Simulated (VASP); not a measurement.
# AlFe (Pm-3m) in VASP: notebook

The runs below take AlFe through single point, with PBE.

All numbers are computed with VASP 6.6.1; they aren't measurements. Logs are shortened: lines on timing, memory, paths and dates and some standing lists are left out, and cuts for length are marked.

## (1) The cell of the first run

Symmetry: Pm-3m, No. 221, cubic system. The conventional cell has a = 2.910 Å, b = 2.910 Å, c = 2.910 Å, α = 90.00°, β = 90.00°, γ = 90.00°. Al (site symmetry m-3m) has 8 Fe at 2.52 Å and 6 Al at 2.91 Å within 3.3 Å. Fe (site symmetry m-3m) has 8 Al at 2.52 Å and 6 Fe at 2.91 Å within 3.3 Å.

## (2) Single point, PBE, collinear spin, zero start

INCAR

```
SYSTEM = AlFe
ALGO = Normal ; EDIFF = 1E-6
ENCUT = 600 ; GGA = PE
GGA_COMPAT = .False. ; ISIF = 2
ISMEAR = -1 ; ISPIN = 2
LASPH = .True. ; LCHARG = .True.
LELF = .True. ; LMAXMIX = 4
LORBIT = 11 ; LREAL = .False.
LVHAR = .True. ; LWAVE = .False.
MAGMOM = 0 0 ; NBANDS = 16
NELM = 200 ; NUPDOWN = 0.0
PREC = Accurate ; SIGMA = 0.15
```

KPOINTS

```
k-points
0
Gamma
  10 10 10
  0 0 0
```

POSCAR

```
AlFe
1.0
    2.9100000000      0.0000000000      0.0000000000
    0.0000000000      2.9100000000      0.0000000000
    0.0000000000      0.0000000000      2.9100000000
Al Fe
1 1
Direct
    0.0000000000      0.0000000000      0.0000000000
    0.5000000000      0.5000000000      0.5000000000
```

Potentials or basis: VASP PAW PBE potentials, release 64 (Al, Fe).

Run with:

```sh
> cat potpaw_PBE.64/Al/POTCAR potpaw_PBE.64/Fe/POTCAR > POTCAR
> mpirun -np 1 vasp_std > vasp.out
```

OUTCAR:

```text
SYSTEM = AlFe
   EDIFF = 1E-6
   ENCUT = 600
   GGA = PE
   ISIF = 2
   ISMEAR = -1
   ISPIN = 2
   LASPH = .True.
   LORBIT = 11
   LREAL = .False.
   NELM = 200
   NUPDOWN = 0.0
   PREC = Accurate

 ion  position               nearest neighbor table
   1  0.000  0.000  0.000-   2 2.52   2 2.52   2 2.52   2 2.52   2 2.52   2 2.52   2 2.52   2 2.52

   2  0.500  0.500  0.500-   1 2.52   1 2.52   1 2.52   1 2.52   1 2.52   1 2.52   1 2.52   1 2.52

  LATTYP: Found a simple cubic cell.
 ALAT       =     2.9100000000

  Lattice vectors:

 A1 = (   2.9100000000,   0.0000000000,   0.0000000000)
 A2 = (   0.0000000000,   2.9100000000,   0.0000000000)
 A3 = (   0.0000000000,   0.0000000000,   2.9100000000)

Analysis of symmetry for initial positions (statically):
=====================================================================
 Subroutine PRICEL returns:
 Original cell was already a primitive cell.

 Routine SETGRP: Setting up the symmetry group for a
 simple cubic supercell.

 Subroutine GETGRP returns: Found 48 space group operations
 (whereof 48 operations were pure point group operations)
 out of a pool of 48 trial point group operations.

The static configuration has the point symmetry O_h .

Analysis of symmetry for dynamics (positions and initial velocities):
=====================================================================
 Subroutine PRICEL returns:
 Original cell was already a primitive cell.

 Routine SETGRP: Setting up the symmetry group for a
 simple cubic supercell.

 Subroutine GETGRP returns: Found 48 space group operations
 (whereof 48 operations were pure point group operations)
 out of a pool of 48 trial point group operations.

The dynamic configuration has the point symmetry O_h .

Analysis of structural, dynamic, and magnetic symmetry:
=====================================================================
 Subroutine PRICEL returns:
 Original cell was already a primitive cell.

 Routine SETGRP: Setting up the symmetry group for a
 simple cubic supercell.

 Subroutine GETGRP returns: Found 48 space group operations
 (whereof 48 operations were pure point group operations)
 out of a pool of 48 trial point group operations.

The overall configuration has the point symmetry O_h .

 Subroutine INISYM returns: Found 48 space group operations
 (whereof 48 operations are pure point group operations),
 and found     1 'primitive' translations

----------------------------------------------------------------------------------------

                                     Primitive cell

  volume of cell :      24.6422

  direct lattice vectors                    reciprocal lattice vectors
     2.910000000  0.000000000  0.000000000     0.343642612  0.000000000  0.000000000
     0.000000000  2.910000000  0.000000000     0.000000000  0.343642612  0.000000000
     0.000000000  0.000000000  2.910000000     0.000000000  0.000000000  0.343642612

  length of vectors
     2.910000000  2.910000000  2.910000000     0.343642612  0.343642612  0.343642612

  position of ions in fractional coordinates (direct lattice)
     0.000000000  0.000000000  0.000000000
     0.500000000  0.500000000  0.500000000

  ion indices of the primitive-cell ions
   primitive index   ion index
                 1           1
                 2           2

----------------------------------------------------------------------------------------

 KPOINTS: k-points

Automatic generation of k-mesh.
 Grid dimensions read from file:
 generate k-points for:   10   10   10

 Generating k-lattice:

  Cartesian coordinates                     Fractional coordinates (reciprocal lattice)
     0.034364261  0.000000000  0.000000000     0.100000000  0.000000000  0.000000000
     0.000000000  0.034364261  0.000000000     0.000000000  0.100000000  0.000000000
     0.000000000  0.000000000  0.034364261     0.000000000  0.000000000  0.100000000

  Length of vectors
     0.034364261  0.034364261  0.034364261

  Shift w.r.t. Gamma in fractional coordinates (k-lattice)
     0.000000000  0.000000000  0.000000000

 Subroutine IBZKPT returns following result:
 ===========================================

 Found     56 irreducible k-points:

 Following reciprocal coordinates:
            Coordinates               Weight
  0.000000  0.000000  0.000000      1.000000
  0.100000  0.000000  0.000000      6.000000
  0.200000  0.000000  0.000000      6.000000
  0.300000  0.000000  0.000000      6.000000
  0.400000  0.000000  0.000000      6.000000
  0.500000  0.000000  0.000000      3.000000
[... 16 lines left out ...]
  0.200000  0.100000  0.100000     24.000000
  0.300000  0.100000  0.100000     24.000000
 [... further k-points ...]
   k-points           NKPTS =     56   k-points in BZ     NKDIM =     56   number of bands    NBANDS=     16
   number of dos      NEDOS =    301   number of ions     NIONS =      2
   total plane-waves  NPLWV =  13824
   dimension x,y,z NGX =    24 NGY =   24 NGZ =   24
   dimension x,y,z NGXF=    48 NGYF=   48 NGZF=   48
   ions per type =               1   1
   NGX,Y,Z   is equivalent  to a cutoff of  13.71, 13.71, 13.71 a.u.
   NGXF,Y,Z  is equivalent  to a cutoff of  27.42, 27.42, 27.42 a.u.
 SYSTEM =  AlFe
   PREC   = accura    normal or accurate (medium, high low for compatibility)
   ISTART =      0    job   : 0-new  1-cont  2-samecut
   ICHARG =      2    charge: 1-file 2-atom 10-const
   ISPIN  =      2    spin polarized calculation?
   LNONCOLLINEAR =      F non collinear calculations
   LSORBIT =      F    spin-orbit coupling
   LASPH  =      T    aspherical Exc in radial PAW
   ENCUT  =  600.0 eV  44.10 Ry    6.64 a.u.   5.81  5.81  5.81*2*pi/ulx,y,z
   NELM   =    200;   NELMIN=  2; NELMDL= -5     # of ELM steps
   EDIFF  = 0.1E-05   stopping-criterion for ELM
   LREAL  =      F    real-space projection
[... 7 lines left out ...]
   TEBEG  =    0.0;   TEEND  =   0.0 temperature during run
   PSTRESS=    0.0 pullay stress
   NELECT =      11.0000    total number of electrons
   NUPDOWN=       0.0000    fix difference up-down
   EMIN   =  10.00;   EMAX   =-10.00  energy-range for DOS
   EFERMI =   0.00;   METHOD = LEGACY
   ISMEAR =    -1;   SIGMA  =   0.15  broadening in eV -4-tet -1-fermi 0-gaus
   EFERMI_NEDOS =   21; number of points for ismear=-14 and -15
   IALGO  =     38    algorithm
   IMIX   =      4    mixing-type and parameters
     AMIX     =   0.40;   BMIX     =  1.00
     AMIX_MAG =   1.60;   BMIX_MAG =  1.00
  volume/ion in A,a.u.               =      12.32        83.15
  Fermi-wavevector in a.u.,A,eV,Ry     =   1.251160  2.364349 21.298567  1.565401
  Thomas-Fermi vector in A             =   2.385120
   LORBIT       =     11    0 simple, 1 ext, 2 COOP (PROOUT), +10 PAW based schemes
   GGA     = PE    functional components
   LHFCALC =     F    Hartree Fock is set to
   AEXX    =    0.0000 exact exchange contribution
   IVDW    =     0    specifies the selected vdW correction
   LEPSILON=     F    determine dielectric tensor
   LRPA    =     F    only Hartree local field effects (RPA)
 spin polarized calculation
  energy-cutoff  :      600.00
  volume of cell :       24.64
 maximum number of plane-waves:       840
 NGX is ok and might be reduce to    24

 number of electron      10.9999994 magnetization       0.0000000

 number of electron      10.9999994 magnetization      -0.0000000

 Free energy of the ion-electron system (eV)
  ---------------------------------------------------
  ext. energy  EPLUGINS =         0.00000000
  ---------------------------------------------------
  free energy    TOTEN  =       -12.69747385 eV

  energy without entropy =      -12.49890917  energy(sigma->0) =      -12.59819151

 E-fermi :   7.5916     XC(G=0): -11.9722

 val. band max:        7.5911672763   @ k =   0.4000   0.3000   0.3000
 cond. band min:       7.6033071095   @ k =   0.5000   0.1000   0.1000
 fundamental gap:      0.0121398332
 Fermi energy:         7.5915849943

 spin component 1

 k-point     1 :       0.0000    0.0000    0.0000
  band No.  band energies     occupation
      1      -2.5610      1.00000
      2       5.4495      1.00000
      3       5.4495      1.00000
      4       7.6714      0.37000
      5       7.6714      0.36999
      6       7.6714      0.36999
[... 8 lines left out ...]
     15      28.9678      0.00000
     16      30.8650      0.00000

 k-point     2 :       0.1000    0.0000    0.0000
  band No.  band energies     occupation
      1      -2.3786      1.00000
      2       5.4192      1.00000
      3       5.5037      1.00000
      4       7.5604      0.55174
      5       7.5604      0.55172
      6       7.6827      0.35263
[... 8 lines left out ...]
     15      28.9561      0.00000
     16      29.0582      0.00000

 k-point     3 :       0.2000    0.0000    0.0000
  band No.  band energies     occupation
      1      -1.8379      1.00000
      2       5.2059      1.00000
      3       5.6501      1.00000
      4       7.2956      0.87799
      5       7.2956      0.87799
      6       7.7124      0.30881
[... 8 lines left out ...]
     15      26.9752      0.00000
     16      28.9255      0.00000
[... 362 lines left out ...]
 k-point    23 :       0.2000    0.1000    0.1000
  band No.  band energies     occupation
      1      -1.4856      1.00000
      2       5.3405      1.00000
      3       5.6471      1.00000
      4       7.1451      0.95149
      5       7.1893      0.93594
      6       7.5048      0.64076
[... 8 lines left out ...]
     15      26.2181      0.00000
     16      29.1923      0.00000

 k-point    24 :       0.3000    0.1000    0.1000
  band No.  band energies     occupation
      1      -0.6227      1.00000
      2       4.6682      1.00000
      3       5.8483      0.99999
      4       6.8625      0.99231
      5       6.9629      0.98510
      6       7.5506      0.56782
[... 8 lines left out ...]
     15      27.3640      0.00000
     16      28.0721      0.00000

 [... further k-points ...]

 spin component 2

 k-point     1 :       0.0000    0.0000    0.0000
  band No.  band energies     occupation
      1      -2.5610      1.00000
      2       5.4495      1.00000
      3       5.4495      1.00000
      4       7.6714      0.37000
      5       7.6714      0.36999
      6       7.6714      0.36999
[... 8 lines left out ...]
     15      28.9678      0.00000
     16      30.8650      0.00000

 k-point     2 :       0.1000    0.0000    0.0000
  band No.  band energies     occupation
      1      -2.3786      1.00000
      2       5.4192      1.00000
      3       5.5037      1.00000
      4       7.5604      0.55174
      5       7.5604      0.55172
      6       7.6827      0.35263
[... 8 lines left out ...]
     15      28.9561      0.00000
     16      29.0582      0.00000

 k-point     3 :       0.2000    0.0000    0.0000
  band No.  band energies     occupation
      1      -1.8379      1.00000
      2       5.2059      1.00000
      3       5.6501      1.00000
      4       7.2956      0.87799
      5       7.2956      0.87799
      6       7.7124      0.30881
[... 8 lines left out ...]
     15      26.9752      0.00000
     16      28.9275      0.00000
[... 362 lines left out ...]
 k-point    23 :       0.2000    0.1000    0.1000
  band No.  band energies     occupation
      1      -1.4856      1.00000
      2       5.3405      1.00000
      3       5.6471      1.00000
      4       7.1451      0.95149
      5       7.1893      0.93594
      6       7.5048      0.64076
[... 8 lines left out ...]
     15      26.2181      0.00000
     16      29.1923      0.00000

 k-point    24 :       0.3000    0.1000    0.1000
  band No.  band energies     occupation
      1      -0.6227      1.00000
      2       4.6682      1.00000
      3       5.8483      0.99999
      4       6.8625      0.99231
      5       6.9629      0.98510
      6       7.5506      0.56782
[... 8 lines left out ...]
     15      27.3640      0.00000
     16      28.0721      0.00000

 [... further k-points ...]

------------------------ aborting loop because EDIFF is reached ----------------------------------------

  FORCE on cell =-STRESS in cart. coord.  units (eV):
  Direction    XX          YY          ZZ          XY          YZ          ZX
  --------------------------------------------------------------------------------------
  -------------------------------------------------------------------------------------
  Total       -0.9622651     -0.9622651     -0.9622651      0.0000000      0.0000000      0.0000000
  in kB      -62.5642652    -62.5642652    -62.5642652      0.0000000      0.0000000      0.0000000
  external PRESSURE =     -62.5642652 kB  Pullay stress =       0.0000000 kB

 VOLUME and BASIS-vectors are now :
 -----------------------------------------------------------------------------
  energy-cutoff  :      600.00
  volume of cell :       24.64
      direct lattice vectors                 reciprocal lattice vectors
     2.910000000  0.000000000  0.000000000     0.343642612  0.000000000  0.000000000
     0.000000000  2.910000000  0.000000000     0.000000000  0.343642612  0.000000000
     0.000000000  0.000000000  2.910000000     0.000000000  0.000000000  0.343642612

 POSITION                                       TOTAL-FORCE (eV/Angst)
 -----------------------------------------------------------------------------------
      0.00000      0.00000      0.00000         0.000000      0.000000      0.000000
      1.45500      1.45500      1.45500         0.000000      0.000000      0.000000
 -----------------------------------------------------------------------------------
    total drift:                                0.000000     -0.000000     -0.000000

  FREE ENERGIE OF THE ION-ELECTRON SYSTEM (eV)
  ---------------------------------------------------
  free  energy   TOTEN  =       -12.6974738487 eV

  energy  without entropy=      -12.4989091669  energy(sigma->0) =      -12.59819151

 total charge

# of ion       s       p       d       tot
------------------------------------------
    1        0.395   0.420   0.000   0.815
    2        0.416   0.470   6.462   7.348
--------------------------------------------------
tot          0.811   0.890   6.462   8.163

 magnetization (x)

# of ion       s       p       d       tot
------------------------------------------
    1       -0.000  -0.000   0.000  -0.000
    2        0.000  -0.000   0.000   0.000
--------------------------------------------------
tot         -0.000  -0.000   0.000   0.000
```

It took 27 s on 1 thread of Intel Xeon (Emerald Rapids), shared host; peak memory 0.17 GiB.

What came out:

| Quantity | Value |
| --- | --- |
| Free energy | -12.6975 eV |
| Pressure | -6.3 GPa |
| Net moment | 0.00 μB per cell |
| Valence electrons inside the program's atomic spheres | Al 0.81; Fe 7.35 |

Caveat: the cell stands under tension; the total moment is fixed, so each spin has its own Fermi level.

## (3) Single point, PBE, collinear spin

INCAR

```
SYSTEM = AlFe
PREC = Accurate ; ENCUT = 600
EDIFF = 1E-6 ; ISMEAR = -1
SIGMA = 0.15 ; LREAL = .FALSE.
LASPH = .TRUE. ; NELM = 200
ALGO = Normal ; ISIF = 2
LWAVE = .FALSE. ; LCHARG = .FALSE.
ISPIN = 2 ; MAGMOM = -0.04 1.26
LORBIT = 11 ; NUPDOWN = 1.1
LMAXMIX = 4 ; GGA = PE
NBANDS = 16 ; GGA_COMPAT = .FALSE.
```

KPOINTS

```
regular mesh
0
G
  10 10 10
  0 0 0
```

POSCAR is that of step 2.

Potentials or basis: VASP PAW PBE potentials, release 64 (Al, Fe).

Run with:

```sh
> cat potpaw_PBE.64/Al/POTCAR potpaw_PBE.64/Fe/POTCAR > POTCAR
> mpirun -np 1 vasp_std > vasp.out
```

It took 29 s on 1 thread of Intel Xeon (Emerald Rapids), shared host; peak memory 0.17 GiB.

The run converged. Its results:

```yaml
Free_energy: -12.6833 eV
Pressure: -3.1 GPa
Net_moment: 1.10 μB per cell
Site_moments: Al -0.03; Fe +1.16 μB
Valence_electrons_inside_the_program's_atomic_spheres: Al 0.82; Fe 7.34
```

Caveat: the cell stands under tension; the total moment is fixed, so each spin has its own Fermi level and the state may be an excited one.
